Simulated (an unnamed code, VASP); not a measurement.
Two plane-wave programs on SnTe

```
CELL_PARAMETERS angstrom
0.00000 3.18581 3.18581
3.18581 0.00000 3.18581
3.18581 3.18581 0.00000
ATOMIC_POSITIONS crystal
Sn 0.00000 0.00000 0.00000
Te 0.50000 0.50000 0.50000
```

Alike in both runs: task single point; functional PBE; k mesh 6 × 6 × 6; occupations gaussian, width 0.1 eV; no spin polarisation.

|  | VASP | unnamed code |
| --- | --- | --- |
| version | VASP 6.6.1 | unnamed code |
| potentials or method | VASP PAW PBE potentials, release 64 (Sn_d, Te) | scalar-relativistic, plane waves, PAW |
| plane-wave cutoff (eV) | 500 | 420 |
| valence electrons in the cell | 20 | 30 |

VASP gave:

- gap on the k mesh at the Fermi level (eV): none
- pressure (GPa): 0.7

Q: What did the unnamed code give for the same quantities?

A: gap on the k mesh at the Fermi level (eV): none; pressure (GPa): 0.8.

A gap of «none» marks a metal or a gap that the smearing closes. With one functional, cell and mesh, what is left measures potentials, basis and numerics. VASP's potentials hold 20 valence electrons a cell and the unnamed code's 30, so a difference there can come from the potentials and not from the codes.

Spin-orbit coupling is off throughout.

Time and hardware:

|  | VASP | unnamed code |
| --- | --- | --- |
| wall time | not given | 1.2 s |
| run on | 1 core | 4 threads |
| processor | Intel Xeon 8259CL | Intel Xeon at 2.7 GHz |
| launch command | `mpirun -np 1 vasp_std > vasp.out` | `dft run input.yaml --threads 4 --pin off --max-ram 6144MiB --backend cpu --events-out ev --progress --plain --runs-dir out` |

Each time is that of a single run on a host shared with other jobs, which can slow it. A run may also have computed things that aren't shown. The unnamed code was a development build. These times show the scale of the cost.
